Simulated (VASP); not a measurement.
# Si8HO16 (a cell with a defect) in VASP: further runs, part 2 of 2

VASP 6.6.1.

### Step 4. Single point, PBE+D3(BJ), collinear spin

INCAR

```
SYSTEM = Si8HO16
PREC = Accurate ; ENCUT = 520
EDIFF = 1E-6 ; ISMEAR = -1
SIGMA = 0.05 ; LREAL = .False.
LASPH = .True. ; NELM = 200
ALGO = Normal ; ISIF = 2
LWAVE = .False. ; LCHARG = .False.
ISPIN = 2 ; MAGMOM = 0 0 0 0 0 0 0 0 0 0 0 0 0 0 0 0 0 0 0 0 0 0 0 0 0.79
LORBIT = 11 ; GGA = PE
IVDW = 12 ; NBANDS = 86
GGA_COMPAT = .False.
```

KPOINTS

```
Automatic mesh
0
Gamma
  1 1 1
  0 0 0
```

POSCAR

```
Si8HO16
1.0
    7.1600000000      0.0000000000      0.0000000000
    0.0000000000      7.1600000000      0.0000000000
    0.0000000000      0.0000000000      7.1600000000
Si O H
8 16 1
Direct
    0.2692597765      0.2781983240      0.2809916201
    0.2457541899      0.7146648045      0.7797346369
    0.7839525140      0.2189245810      0.7028212291
    0.7029329609      0.7908938547      0.2296089385
    1.0229748603      1.0172625698      1.0206703911
    0.4677793296     -0.0079189944      0.5191201117
    0.5415502793      0.4674162011     -0.0022067039
   -0.0143016760      0.5336452514      0.4677374302
    0.1177234637      0.1498324022      0.1573044693
    0.3545810056      0.8618715084      0.6609217877
    0.6573882682      0.3369413408      0.8600698324
    0.8307541899      0.6752234637      0.3843435754
    0.6557681564      0.6502374302      0.0528212291
    0.8651256983      0.3321229050      0.5319273743
    0.1588826816      0.8358240223      0.9578072626
    0.3391201117      0.1639106145      0.4611173184
    0.0681703911      0.6281145251      0.6493994413
    0.5081284916      0.8751256983      0.3368435754
    0.9622067039      0.1433240223      0.8338268156
    0.4577653631      0.3419832402      0.1834217877
    0.6580307263      0.0457122905      0.6235754190
    0.3697905028      0.5438966480      0.8721229050
    0.8193016760      0.9525279330      0.1252653631
    0.1530027933      0.4659916201      0.3323463687
    0.7092318436      0.6318994413      0.7232960894
```

Potentials or basis: VASP PAW PBE potentials, release 64 (Si, O, H).

Launch:

```console
$ cat potpaw_PBE.64/Si/POTCAR potpaw_PBE.64/O/POTCAR potpaw_PBE.64/H/POTCAR > POTCAR
$ mpirun -np 1 vasp_gam > vasp.out
```

OUTCAR:

```text
SYSTEM = Si8HO16
   PREC = Accurate
   ENCUT = 520
   EDIFF = 1E-6
   ISMEAR = -1
   LREAL = .False.
   LASPH = .True.
   NELM = 200
   ISIF = 2
   ISPIN = 2
   LORBIT = 11
   GGA = PE
   IVDW = 12
 IVDW          = 12

 ion  position               nearest neighbor table
   1  0.269  0.278  0.281-  20 1.59  16 1.61  24 1.62   9 1.68   6 3.02   8 3.04   7 3.12
   2  0.246  0.715  0.780-  10 1.56  22 1.65  15 1.66  17 1.69
   3  0.784  0.219  0.703-  14 1.58  21 1.63  19 1.67  11 1.67   6 3.08
   4  0.703  0.791  0.230-  23 1.61  13 1.65  12 1.66  18 1.70   6 3.03   7 3.07
   5  0.023  0.017  0.021-   9 1.52  19 1.67  15 1.68  23 1.70
   6  0.468  0.992  0.519-  18 1.58  16 1.59  10 1.60  21 1.60   1 3.02   4 3.03   3 3.08
   7  0.542  0.467  0.998-  11 1.59  13 1.59  22 1.62  20 1.71   4 3.07   1 3.12
   8  0.986  0.534  0.468-  17 1.58  24 1.62  12 1.62  14 1.74   1 3.04
   9  0.118  0.150  0.157-   5 1.52   1 1.68
  10  0.355  0.862  0.661-   2 1.56   6 1.60
  11  0.657  0.337  0.860-   7 1.59   3 1.67
  12  0.831  0.675  0.384-   8 1.62   4 1.66
  13  0.656  0.650  0.053-   7 1.59   4 1.65
  14  0.865  0.332  0.532-   3 1.58   8 1.74
[... 8 lines left out ...]
  23  0.819  0.953  0.125-   4 1.61   5 1.70
  24  0.153  0.466  0.332-   8 1.62   1 1.62
  25  0.709  0.632  0.723-

  LATTYP: Found a simple cubic cell.
 ALAT       =     7.1600000000

  Lattice vectors:

 A1 = (   7.1600000000,   0.0000000000,   0.0000000000)
 A2 = (   0.0000000000,   7.1600000000,   0.0000000000)
 A3 = (   0.0000000000,   0.0000000000,   7.1600000000)

Analysis of symmetry for initial positions (statically):
=====================================================================
 Subroutine PRICEL returns:
 Original cell was already a primitive cell.

 Routine SETGRP: Setting up the symmetry group for a
 simple cubic supercell.

 Subroutine GETGRP returns: Found  1 space group operations
 (whereof  1 operations were pure point group operations)
 out of a pool of 48 trial point group operations.

The static configuration has the point symmetry C_1 .

Analysis of symmetry for dynamics (positions and initial velocities):
=====================================================================
 Subroutine PRICEL returns:
 Original cell was already a primitive cell.

 Routine SETGRP: Setting up the symmetry group for a
 simple cubic supercell.

 Subroutine GETGRP returns: Found  1 space group operations
 (whereof  1 operations were pure point group operations)
 out of a pool of 48 trial point group operations.

The dynamic configuration has the point symmetry C_1 .

Analysis of structural, dynamic, and magnetic symmetry:
=====================================================================
 Subroutine PRICEL returns:
 Original cell was already a primitive cell.

 Routine SETGRP: Setting up the symmetry group for a
 simple cubic supercell.

 Subroutine GETGRP returns: Found  1 space group operations
 (whereof  1 operations were pure point group operations)
 out of a pool of 48 trial point group operations.

The overall configuration has the point symmetry C_1 .

 Subroutine INISYM returns: Found  1 space group operations
 (whereof  1 operations are pure point group operations),
 and found     1 'primitive' translations

[... 128 lines left out ...]
   NUPDOWN=      -1.0000    fix difference up-down
   EMIN   =  10.00;   EMAX   =-10.00  energy-range for DOS
   EFERMI =   0.00;   METHOD = LEGACY
   ISMEAR =    -1;   SIGMA  =   0.05  broadening in eV -4-tet -1-fermi 0-gaus
   EFERMI_NEDOS =   21; number of points for ismear=-14 and -15
   IALGO  =     38    algorithm
   IMIX   =      4    mixing-type and parameters
     AMIX     =   0.40;   BMIX     =  1.00
     AMIX_MAG =   1.60;   BMIX_MAG =  1.00
  volume/ion in A,a.u.               =      14.68        99.08
  Fermi-wavevector in a.u.,A,eV,Ry     =   1.155292  2.183185 18.159686  1.334699
  Thomas-Fermi vector in A             =   2.291922
   LORBIT       =     11    0 simple, 1 ext, 2 COOP (PROOUT), +10 PAW based schemes
   GGA     = PE    functional components
   LHFCALC =     F    Hartree Fock is set to
   AEXX    =    0.0000 exact exchange contribution
   IVDW    =    12    specifies the selected vdW correction
   LEPSILON=     F    determine dielectric tensor
   LRPA    =     F    only Hartree local field effects (RPA)
 spin polarized calculation
  energy-cutoff  :      520.00
  volume of cell :      367.06
 maximum number of plane-waves:      4922
 NGX is ok and might be reduce to    54
   NGX = 27   NGY = 27   NGZ = 27

 number of electron     128.9999992 magnetization       0.9999926

 Free energy of the ion-electron system (eV)
  ---------------------------------------------------
  ext. energy  EPLUGINS =         0.00000000
  ---------------------------------------------------
  free energy    TOTEN  =      -188.78476530 eV

  energy without entropy =     -188.78476530  energy(sigma->0) =     -188.78476530

 E-fermi :   1.9316     XC(G=0):  -8.2026

 val. band max:        0.7079440613   @ k =   0.0000   0.0000   0.0000
 cond. band min:       4.4376416839   @ k =   0.0000   0.0000   0.0000
 fundamental gap:      3.7296976226
 Fermi energy:         1.9316473457

 spin component 1

 k-point     1 :       0.0000    0.0000    0.0000
  band No.  band energies     occupation
      1     -19.6154      1.00000
      2     -18.9326      1.00000
      3     -18.8761      1.00000
      4     -18.6914      1.00000
      5     -18.5486      1.00000
      6     -18.5206      1.00000
[... 68 lines left out ...]
     75       9.0759      0.00000
     76       9.1115      0.00000
 Fermi energy:         1.9316473457

 spin component 2

 k-point     1 :       0.0000    0.0000    0.0000
  band No.  band energies     occupation
      1     -19.6099      1.00000
      2     -18.9294      1.00000
      3     -18.8639      1.00000
      4     -18.6817      1.00000
      5     -18.5403      1.00000
      6     -18.5176      1.00000
[... 68 lines left out ...]
     75       9.0904      0.00000
     76       9.1874      0.00000
 [bands above 76 left out]

------------------------ aborting loop because EDIFF is reached ----------------------------------------

 Edisp (eV)   -2.84556

 E8    (eV) :    -0.9359

  FORCE on cell =-STRESS in cart. coord.  units (eV):
  Direction    XX          YY          ZZ          XY          YZ          ZX
  --------------------------------------------------------------------------------------
  -------------------------------------------------------------------------------------
  Total      -6.41983    -2.29582    -1.16043     5.18752     3.37130     0.93073
  in kB     -28.02172   -10.02095    -5.06514    22.64285    14.71531     4.06250
  external pressure =      -14.37 kB  Pullay stress =        0.00 kB

 VOLUME and BASIS-vectors are now :
 -----------------------------------------------------------------------------
  energy-cutoff  :      520.00
  volume of cell :      367.06
      direct lattice vectors                 reciprocal lattice vectors
     7.160000000  0.000000000  0.000000000     0.139664804  0.000000000  0.000000000
     0.000000000  7.160000000  0.000000000     0.000000000  0.139664804  0.000000000
     0.000000000  0.000000000  7.160000000     0.000000000  0.000000000  0.139664804

 POSITION                                       TOTAL-FORCE (eV/Angst)
 -----------------------------------------------------------------------------------
      1.92790      1.99190      2.01190        -1.540284     -0.533868     -0.528530
      1.75960      5.11700      5.58290        -2.044262     -1.246911      1.539489
      5.61310      1.56750      5.03220         0.310481     -0.710976      2.914440
      5.03300      5.66280      1.64400        -0.252259     -0.284393      0.276386
      0.16450      0.12360      0.14800        -2.739203     -2.566635     -3.268915
      3.34930      7.10330      3.71690        -0.080091     -0.161643      1.103746
[... 17 lines left out ...]
      1.09550      3.33650      2.37960        -0.260527      0.272266     -0.077699
      5.07810      4.52440      5.17880         0.003185      0.229176     -0.151241
 -----------------------------------------------------------------------------------
    total drift:                               -0.001366     -0.001829     -0.000536

  FREE ENERGIE OF THE ION-ELECTRON SYSTEM (eV)
  ---------------------------------------------------
  free  energy   TOTEN  =      -191.6303205816 eV

  energy  without entropy=     -191.6303205816  energy(sigma->0) =     -191.63032058

 total charge

# of ion       s       p       d       tot
------------------------------------------
    1        0.640   0.986   0.000   1.627
    2        0.625   0.947   0.000   1.571
    3        0.630   0.954   0.000   1.584
    4        0.627   0.927   0.000   1.553
    5        0.633   0.957   0.000   1.590
    6        0.658   1.050   0.000   1.708
[... 17 lines left out ...]
   24        1.550   3.691   0.000   5.241
   25        0.392   0.001   0.000   0.394
--------------------------------------------------
tot         30.226  66.703   0.000  96.929

 magnetization (x)

# of ion       s       p       d       tot
------------------------------------------
    1        0.000   0.000   0.000   0.000
    2        0.000   0.000   0.000   0.000
    3       -0.000  -0.000   0.000  -0.000
    4        0.001   0.001   0.000   0.002
    5        0.000  -0.000   0.000   0.000
    6        0.000  -0.000   0.000   0.000
[... 17 lines left out ...]
   24        0.000   0.000   0.000   0.001
   25        0.375   0.000   0.000   0.375
--------------------------------------------------
tot          0.392   0.073   0.000   0.465
```

It took 3.1 min on 1 thread of Intel Xeon (Emerald Rapids), shared host; peak memory 0.49 GiB.

What came out:

- Free energy: -191.6303 eV
- Pressure: -1.4 GPa
- Largest force: 5.095 eV/Å
- Net moment: 1.00 μB per cell
- Site moments: Si +0.00, -0.00 (each value once); O +0.00, +0.03, +0.01 (each value once); H +0.38 μB
- Valence electrons inside the program's atomic spheres: Si 1.63, 1.57, 1.58, 1.55, 1.59, 1.71, 1.61, 1.60; O 5.28, 5.31, 5.24, 5.22, 5.20, 5.18, 5.27, 5.23, 5.21, 5.25 (each value once); H 0.39
- Dispersion energy per atom: -0.114 eV

Forces on the atoms (eV/Å):
```
Si  -1.540 -0.534 -0.529
Si  -2.044 -1.247  1.539
Si   0.310 -0.711  2.914
Si  -0.252 -0.284  0.276
Si  -2.739 -2.567 -3.269
Si  -0.080 -0.162  1.104
Si  -1.558 -1.189  0.252
Si  -1.764 -2.026  0.554
O    3.151  2.636  3.013
O    0.518  0.297 -0.496
O    0.850 -1.038 -0.925
O   -0.388  0.411 -0.901
O    0.362  0.620  1.693
O    1.161  2.324 -1.435
O   -1.088  0.607  0.231
O   -0.849  0.751  0.480
O    1.884  0.969  2.100
O    2.385 -1.963 -2.903
O   -0.391 -0.766 -0.186
O    1.739  1.314 -2.511
O    0.863  0.770  0.401
O   -1.635  0.780 -0.887
O    1.362  0.505 -0.288
O   -0.261  0.272 -0.078
H    0.003  0.229 -0.151
```

Levels at points of the mesh, in eV from the Fermi level:
Spin up:
```
           k point  band 62  band 63  band 64  band 65  band 66  band 67  band 68  band 69
(0.00, 0.00, 0.00)    -2.29    -2.23    -2.02    -1.22     3.42     5.81     5.98     6.06
```
Spin down:
| k point | band 60 | band 61 | band 62 | band 63 | band 64 | band 65 | band 66 | band 67 | band 68 | band 69 |
| --- | --- | --- | --- | --- | --- | --- | --- | --- | --- | --- |
| (0.00, 0.00, 0.00) | -2.63 | -2.56 | -2.28 | -2.22 | -2.01 | 2.51 | 4.14 | 5.82 | 5.99 | 6.08 |

Caveat: the k points lie up to 0.88 Å⁻¹ apart, too coarse for converged energies, forces and pressures.

### Step 5. Overview

```csv
cell,pressure (GPa),moment (μB),largest force (eV/Å)
"as given, atomic positions A",-0.3,1.00,6.56
"as given, atomic positions B",-1.9,1.00,3.87
"as given, atomic positions C",-1.4,1.00,5.09
```

Alike in all rows: task single point; level PBE+D3(BJ); potentials or basis VASP PAW PBE potentials, release 64 (Si, O, H); spin collinear; k mesh 1 × 1 × 1; cutoff (eV) 520; smearing fermi-dirac 0.05 eV.

Caveats: all runs use coarse meshes; the atoms stand as in a frame of molecular dynamics (at least some runs).

Total energies depend on the potentials used, so only differences within one code and one set of settings carry meaning.
